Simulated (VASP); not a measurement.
# Cd2As3 (R-3m) in VASP: single point with PBE

Aim: the single point of Cd2As3 with PBE.

All numbers are computed with VASP 6.6.1; they aren't measurements. Logs are shortened: lines on timing, memory, paths and dates and some standing lists are left out, and cuts for length are marked.

## 1. The cell of the first run

It takes space group R-3m (No. 166, trigonal). The conventional cell has a = 3.920 Å, b = 3.920 Å, c = 25.749 Å, α = 90.00°, β = 90.00°, γ = 120.00°. Cd (site symmetry 3m) has 6 As at 2.77 to 3.03 Å within 3.7 Å. As (site symmetry -3m) has 6 Cd at 2.77 Å within 3.7 Å. Within 3.5 Å of As (site symmetry 3m) lie 3 As at 2.64 Å and 3 Cd at 3.03 Å.

## 2. Single point, PBE

INCAR reads:

```
PREC = Accurate
ENCUT = 520
EDIFF = 1E-7
ISMEAR = 0
SIGMA = 0.1
LREAL = F
LASPH = T
NELM = 80
ALGO = Normal
ISIF = 2
LWAVE = F
LCHARG = F
GGA = PE
NBANDS = 28
```

KPOINTS reads:

```
Automatic mesh
0
Gamma
  12 12 12
```

POSCAR reads:

```
Cd2As3
1.0
    1.9599518241      1.1315787132      8.5829441343
   -1.9599518241      1.1315787132      8.5829441343
    0.0000000000     -2.2631574265      8.5829441343
Cd As
2 3
Direct
    0.3955309106      0.3955309106      0.3955309106
    0.6044690894      0.6044690894      0.6044690894
    0.0000000000      0.0000000000      0.0000000000
    0.1931467422      0.1931467422      0.1931467422
    0.8068532578      0.8068532578      0.8068532578
```

Potentials or basis: VASP PAW PBE potentials, release 64 (Cd, As).

Launch:

```bash
$ cat potpaw_PBE.64/Cd/POTCAR potpaw_PBE.64/As/POTCAR > POTCAR
$ mpirun -np 1 vasp_std > vasp.out
```

OUTCAR:

```text
PREC = Accurate
   ENCUT = 520
   EDIFF = 1E-7
   ISMEAR = 0
   LREAL = F
   LASPH = T
   NELM = 80
   ISIF = 2
   GGA = PE

 ion  position               nearest neighbor table
   1  0.396  0.396  0.396-   3 2.77   3 2.77   3 2.77   5 3.03   5 3.03   5 3.03
   2  0.604  0.604  0.604-   3 2.77   3 2.77   3 2.77   4 3.03   4 3.03   4 3.03
   3  0.000  0.000  0.000-   2 2.77   1 2.77   2 2.77   2 2.77   1 2.77   1 2.77
   4  0.193  0.193  0.193-   5 2.64   5 2.64   5 2.64   2 3.03   2 3.03   2 3.03
   5  0.807  0.807  0.807-   4 2.64   4 2.64   4 2.64   1 3.03   1 3.03   1 3.03

  LATTYP: Found a trigonal (rhomboedric) cell.
 ALAT       =     8.8763061884
 COS(alpha) =     0.9024884098

  Lattice vectors:

 A1 = (   1.9599518241,   1.1315787132,   8.5829441343)
 A2 = (  -1.9599518241,   1.1315787132,   8.5829441343)
 A3 = (   0.0000000000,  -2.2631574265,   8.5829441343)

Analysis of symmetry for initial positions (statically):
=====================================================================
 Subroutine PRICEL returns:
 Original cell was already a primitive cell.

 Routine SETGRP: Setting up the symmetry group for a
 trigonal (rhombohedral) supercell.

 Subroutine GETGRP returns: Found 12 space group operations
 (whereof 12 operations were pure point group operations)
 out of a pool of 12 trial point group operations.

The static configuration has the point symmetry D_3d.

Analysis of symmetry for dynamics (positions and initial velocities):
=====================================================================
 Subroutine PRICEL returns:
 Original cell was already a primitive cell.

 Routine SETGRP: Setting up the symmetry group for a
 trigonal (rhombohedral) supercell.

 Subroutine GETGRP returns: Found 12 space group operations
 (whereof 12 operations were pure point group operations)
 out of a pool of 12 trial point group operations.

The dynamic configuration has the point symmetry D_3d.

 Subroutine INISYM returns: Found 12 space group operations
 (whereof 12 operations are pure point group operations),
 and found     1 'primitive' translations

----------------------------------------------------------------------------------------

                                     Primitive cell

  volume of cell :     114.2136

  direct lattice vectors                    reciprocal lattice vectors
     1.959951824  1.131578713  8.582944134     0.255108311  0.147286852  0.038836712
    -1.959951824  1.131578713  8.582944134    -0.255108311  0.147286852  0.038836712
     0.000000000 -2.263157426  8.582944134     0.000000000 -0.294573704  0.038836712

  length of vectors
     8.876306188  8.876306188  8.876306188     0.297122799  0.297122799  0.297122799

  position of ions in fractional coordinates (direct lattice)
     0.395530911  0.395530911  0.395530911
     0.604469089  0.604469089  0.604469089
     0.000000000  0.000000000  0.000000000
     0.193146742  0.193146742  0.193146742
     0.806853258  0.806853258  0.806853258

  ion indices of the primitive-cell ions
   primitive index   ion index
                 1           1
                 2           2
                 3           3
                 4           4
                 5           5

----------------------------------------------------------------------------------------

 KPOINTS: Automatic mesh

Automatic generation of k-mesh.
 Grid dimensions read from file:
 generate k-points for:   12   12   12

 Generating k-lattice:

  Cartesian coordinates                     Fractional coordinates (reciprocal lattice)
     0.021259026  0.012273904  0.003236393     0.083333333  0.000000000  0.000000000
    -0.021259026  0.012273904  0.003236393     0.000000000  0.083333333  0.000000000
     0.000000000 -0.024547809  0.003236393     0.000000000  0.000000000  0.083333333

  Length of vectors
     0.024760233  0.024760233  0.024760233

  Shift w.r.t. Gamma in fractional coordinates (k-lattice)
     0.000000000  0.000000000  0.000000000

 Subroutine IBZKPT returns following result:
 ===========================================

 Found    189 irreducible k-points:

 Following reciprocal coordinates:
            Coordinates               Weight
  0.000000  0.000000  0.000000      1.000000
  0.083333  0.000000 -0.000000      6.000000
  0.166667  0.000000  0.000000      6.000000
  0.250000  0.000000  0.000000      6.000000
  0.333333  0.000000 -0.000000      6.000000
  0.416667  0.000000 -0.000000      6.000000
[... 16 lines left out ...]
  0.500000  0.166667 -0.000000     12.000000
 -0.416667  0.166667  0.000000     12.000000
 [... further k-points ...]
   k-points           NKPTS =    189   k-points in BZ     NKDIM =    189   number of bands    NBANDS=     28
   number of dos      NEDOS =    301   number of ions     NIONS =      5
   total plane-waves  NPLWV = 343000
   dimension x,y,z NGX =    70 NGY =   70 NGZ =   70
   dimension x,y,z NGXF=   140 NGYF=  140 NGZF=  140
   ions per type =               2   3
   NGX,Y,Z   is equivalent  to a cutoff of  13.11, 13.11, 13.11 a.u.
   NGXF,Y,Z  is equivalent  to a cutoff of  26.22, 26.22, 26.22 a.u.
 SYSTEM =  unknown system
   PREC   = accura    normal or accurate (medium, high low for compatibility)
   ISTART =      0    job   : 0-new  1-cont  2-samecut
   ICHARG =      2    charge: 1-file 2-atom 10-const
   ISPIN  =      1    spin polarized calculation?
   LNONCOLLINEAR =      F non collinear calculations
   LSORBIT =      F    spin-orbit coupling
   LASPH  =      T    aspherical Exc in radial PAW
   ENCUT  =  520.0 eV  38.22 Ry    6.18 a.u.  16.50 16.50 16.50*2*pi/ulx,y,z
   NELM   =     80;   NELMIN=  2; NELMDL= -5     # of ELM steps
   EDIFF  = 0.1E-06   stopping-criterion for ELM
   LREAL  =      F    real-space projection
   EDIFFG = 0.1E-05   stopping-criterion for IOM
   NSW    =      0    number of steps for IOM
   IBRION =     -1    ionic relax: 0-MD 1-quasi-New 2-CG
   NFREE  =      0    steps in history (QN), initial steepest desc. (CG)
   ISIF   =      2    stress and relaxation
   ISYM   =      2    0-nonsym 1-usesym 2-fastsym
   POTIM  = 0.5000    time-step for ionic-motion
   TEBEG  =    0.0;   TEEND  =   0.0 temperature during run
   PSTRESS=    0.0 pullay stress
   NELECT =      39.0000    total number of electrons
   NUPDOWN=      -1.0000    fix difference up-down
   EMIN   =  10.00;   EMAX   =-10.00  energy-range for DOS
   EFERMI =   0.00;   METHOD = LEGACY
   ISMEAR =     0;   SIGMA  =   0.10  broadening in eV -4-tet -1-fermi 0-gaus
   EFERMI_NEDOS =   21; number of points for ismear=-14 and -15
   IALGO  =     38    algorithm
   IMIX   =      4    mixing-type and parameters
     AMIX     =   0.40;   BMIX     =  1.00
     AMIX_MAG =   1.60;   BMIX_MAG =  1.00
  volume/ion in A,a.u.               =      22.84       154.15
  Fermi-wavevector in a.u.,A,eV,Ry     =   1.144258  2.162333 17.814454  1.309325
  Thomas-Fermi vector in A             =   2.280950
   LORBIT       =      0    0 simple, 1 ext, 2 COOP (PROOUT), +10 PAW based schemes
   GGA     = PE    functional components
   LHFCALC =     F    Hartree Fock is set to
   AEXX    =    0.0000 exact exchange contribution
   IVDW    =     0    specifies the selected vdW correction
   LEPSILON=     F    determine dielectric tensor
   LRPA    =     F    only Hartree local field effects (RPA)
 non-spin polarized calculation
 Gauss-broadening in eV      SIGMA  =   0.10
  energy-cutoff  :      520.00
  volume of cell :      114.21
 maximum number of plane-waves:      3110
 NGX is ok and might be reduce to    70

 number of electron      39.0000001 magnetization

 Free energy of the ion-electron system (eV)
  ---------------------------------------------------
  ext. energy  EPLUGINS =         0.00000000
  ---------------------------------------------------
  free energy    TOTEN  =       -15.14924868 eV

  energy without entropy =      -15.13799959  energy(sigma->0) =      -15.14362413

 E-fermi :   3.5277     XC(G=0): -10.1078

 val. band max:        3.5238675915   @ k =   0.5000   0.4167   0.2500
 cond. band min:       3.5305207079   @ k =  -0.1667   0.0833   0.0833
 fundamental gap:      0.0066531163
 Fermi energy:         3.5277055667

 k-point     1 :       0.0000    0.0000    0.0000
  band No.  band energies     occupation
      1      -9.9971      2.00000
      2      -7.8633      2.00000
      3      -5.5278      2.00000
      4      -5.1090      2.00000
      5      -5.1090      2.00000
      6      -5.0125      2.00000
[... 20 lines left out ...]
     27       9.1482      0.00000
     28      10.8664      0.00000

 k-point     2 :       0.0833    0.0000   -0.0000
  band No.  band energies     occupation
      1      -9.9246      2.00000
      2      -7.8267      2.00000
      3      -5.5442      2.00000
      4      -5.1018      2.00000
      5      -5.0933      2.00000
      6      -5.0401      2.00000
[... 20 lines left out ...]
     27       9.5972      0.00000
     28      10.2828      0.00000

 k-point     3 :       0.1667    0.0000    0.0000
  band No.  band energies     occupation
      1      -9.7101      2.00000
      2      -7.7267      2.00000
      3      -5.6180      2.00000
      4      -5.0874      2.00000
      5      -5.0562      2.00000
      6      -5.0134      2.00000
[... 20 lines left out ...]
     27       9.9482      0.00000
     28       9.9647      0.00000

 k-point     4 :       0.2500    0.0000    0.0000
  band No.  band energies     occupation
      1      -9.3648      2.00000
      2      -7.5906      2.00000
      3      -5.7788      2.00000
      4      -5.0810      2.00000
      5      -5.0373      2.00000
      6      -4.9910      2.00000
[... 578 lines left out ...]
     27       9.7907      0.00000
     28      10.0508      0.00000

 k-point    23 :       0.5000    0.1667   -0.0000
  band No.  band energies     occupation
      1      -8.2483      2.00000
      2      -7.2935      2.00000
      3      -6.6155      2.00000
      4      -5.0897      2.00000
      5      -5.0643      2.00000
      6      -5.0338      2.00000
[... 20 lines left out ...]
     27       9.8054      0.00000
     28      10.5398      0.00000

 k-point    24 :      -0.4167    0.1667    0.0000
  band No.  band energies     occupation
      1      -7.9779      2.00000
      2      -7.2515      2.00000
      3      -6.8667      2.00000
      4      -5.1101      2.00000
      5      -5.0847      2.00000
      6      -5.0380      2.00000
[... 20 lines left out ...]
     27      10.0508      0.00000
     28      10.7644      0.00000

 [... further k-points ...]

------------------------ aborting loop because EDIFF is reached ----------------------------------------

  FORCE on cell =-STRESS in cart. coord.  units (eV):
  Direction    XX          YY          ZZ          XY          YZ          ZX
  --------------------------------------------------------------------------------------
  -------------------------------------------------------------------------------------
  Total        0.2017987      0.2017987      0.2209740      0.0000000     -0.0000000      0.0000000
  in kB        2.8308130      2.8308130      3.0998031      0.0000000     -0.0000000      0.0000000
  external PRESSURE =       2.9204764 kB  Pullay stress =       0.0000000 kB

 VOLUME and BASIS-vectors are now :
 -----------------------------------------------------------------------------
  energy-cutoff  :      520.00
  volume of cell :      114.21
      direct lattice vectors                 reciprocal lattice vectors
     1.959951824  1.131578713  8.582944134     0.255108311  0.147286852  0.038836712
    -1.959951824  1.131578713  8.582944134    -0.255108311  0.147286852  0.038836712
     0.000000000 -2.263157426  8.582944134     0.000000000 -0.294573704  0.038836712

 POSITION                                       TOTAL-FORCE (eV/Angst)
 -----------------------------------------------------------------------------------
      0.00000     -0.00000     10.18446         0.000000     -0.000000      0.018882
      0.00000     -0.00000     15.56437         0.000000      0.000000     -0.018882
      0.00000      0.00000      0.00000         0.000000      0.000000     -0.000000
      0.00000     -0.00000      4.97330         0.000000     -0.000000      0.010464
      0.00000     -0.00000     20.77553         0.000000      0.000000     -0.010464
 -----------------------------------------------------------------------------------
    total drift:                               -0.000000      0.000000      0.000000

  FREE ENERGIE OF THE ION-ELECTRON SYSTEM (eV)
  ---------------------------------------------------
  free  energy   TOTEN  =       -15.1492486785 eV

  energy  without entropy=      -15.1379995872  energy(sigma->0) =      -15.14362413
```

Wall time 23 min (1 thread of Intel Xeon 6975P-C (Granite Rapids), shared host); peak memory 1 GiB.

Results:

| Quantity | Value |
| --- | --- |
| Free energy | -15.1492 eV |
| Pressure | 0.3 GPa |
| Largest force | 0.019 eV/Å |
| Band gap on the k mesh | zero (an odd number of electrons rules out a gap without spin polarisation) |

Forces on the atoms (eV/Å):
```
Cd   0.000  0.000  0.019
Cd   0.000  0.000 -0.019
As   0.000  0.000  0.000
As   0.000  0.000  0.010
As   0.000  0.000 -0.010
```

Levels at points of the mesh, in eV from the Fermi level:
| k point | band 16 | band 17 | band 18 | band 19 | band 20 | band 21 | band 22 | band 23 | band 24 | band 25 |
| --- | --- | --- | --- | --- | --- | --- | --- | --- | --- | --- |
| (0.00, 0.00, 0.00) | -1.52 | -1.52 | -0.05 | 0.68 | 0.68 | 1.58 | 1.58 | 2.58 | 4.02 | 5.54 |
| (0.50, 0.00, 0.00) | -3.70 | -2.97 | -1.38 | -0.77 | -0.38 | -0.08 | 1.25 | 2.54 | 4.06 | 4.14 |
| (0.50, 0.50, 0.00) | -3.05 | -2.78 | -2.51 | -1.78 | -0.45 | 1.46 | 1.66 | 1.87 | 3.89 | 4.51 |
| (0.50, 0.50, 0.50) | -1.53 | -1.44 | -0.67 | 0.76 | 0.76 | 1.44 | 1.44 | 2.26 | 4.41 | 5.22 |

Caveat: an odd number of electrons without spin polarisation forces a metal; a magnetic or distorted state may lie lower.
